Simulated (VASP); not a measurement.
# BaTiO3: relaxation of the atoms with PBE

BaTiO3:

```xyz
5
Lattice="4.0782 0.0000 0.0000 0.0000 4.0782 0.0000 0.0000 0.0000 4.0968" Properties=species:S:1:pos:R:3 pbc="T T T"
Ba    0.0000    0.0000   -0.0122
Ti    2.0391    2.0391    1.9773
O     2.0391    2.0391    0.0912
O     2.0391    0.0000    2.1018
O     0.0000    2.0391    2.1018
```

| Item | Value |
| --- | --- |
| Program | VASP 6.6.1 |
| Task | relaxation of the atoms |
| Functional | PBE |
| Potentials or basis | VASP PAW PBE potentials, release 64 (Ba_sv, Ti_sv, O) |
| Cutoff | 520 eV |
| k mesh | 8 × 8 × 8 |
| Occupations | fermi-dirac, width 0.02 eV |
| Spin | no spin polarisation |
| Dipole correction | no |
| Further INCAR settings | ALGO = Normal; EDIFF = 1e-07; IBRION = 2; EDIFFG = -0.02; NSW = 80 |

The energy gained by relaxing is 2.7 meV/atom, the ionic steps are 7 and the pressure after relaxing is -3.1 GPa. The largest force after relaxing is 0.009 eV/Å. The band gap on the k mesh is 1.71 eV (least direct gap 2.15 eV).

Forces on the atoms (eV/Å):
```
Ba   0.000  0.000  0.000
Ti   0.000  0.000 -0.004
O    0.000  0.000  0.009
O    0.000  0.000 -0.002
O    0.000  0.000 -0.002
```

Stress tensor (GPa, compression positive):
```
-4.59  0.00  0.00
 0.00 -4.59  0.00
 0.00  0.00 -0.02
```

Step by step:
| step | energy change (eV) | largest force (eV/Å) | pressure (GPa) |
| --- | --- | --- | --- |
| 1 | 0.0000 | 0.4302 | -4.31 |
| 2 | -0.0109 | 0.1802 | -3.59 |
| 3 | -0.0127 | 0.0657 | -3.11 |
| 4 | -0.0127 | 0.0647 | -3.14 |
| 5 | -0.0130 | 0.0499 | -3.11 |
| 6 | -0.0133 | 0.0290 | -3.03 |
| 7 | -0.0134 | 0.0087 | -3.06 |

Final structure:
```
Ba Ti O
1.0
     4.07825    0.00000    0.00000
     0.00000    4.07825    0.00000
     0.00000    0.00000    4.09680
Ba Ti O
1 1 3
Direct
  0.00000 0.00000 0.99359
  0.50000 0.50000 0.47621
  0.50000 0.50000 0.03030
  0.50000 0.00000 0.51395
  0.00000 0.50000 0.51395
```

Levels at points of the mesh, in eV from the valence-band top:
```csv
k point,band 16,band 17,band 18,band 19,band 20,band 21,band 22,band 23,band 24
"(0.00, 0.00, 0.00)",-1.48,-1.08,-0.61,-0.44,-0.44,1.71,2.19,2.19,3.67
"(0.50, 0.00, 0.00)",-1.82,-1.74,-1.55,-1.24,-1.08,2.27,3.24,3.34,3.89
"(0.50, 0.50, 0.00)",-2.64,-1.91,-1.19,-1.19,-0.08,3.36,3.36,3.66,4.29
"(0.00, 0.00, 0.50)",-2.17,-1.88,-1.83,-0.71,-0.71,1.85,3.44,3.44,3.67
"(0.50, 0.00, 0.50)",-2.48,-1.76,-0.95,-0.92,-0.30,3.27,3.45,3.69,4.44
"(0.50, 0.50, 0.50)",-2.63,-2.41,-0.22,-0.22,0.00,3.85,3.91,3.91,6.03
```

Wall time 7.6 min on 1 thread of Intel(R) Xeon(R) Processor (Emerald Rapids) (shared host), peak memory 0.27 GiB.

Caveat: spin-orbit coupling is left out, which moves the levels of the heavy elements. A k mesh can miss the band edges.
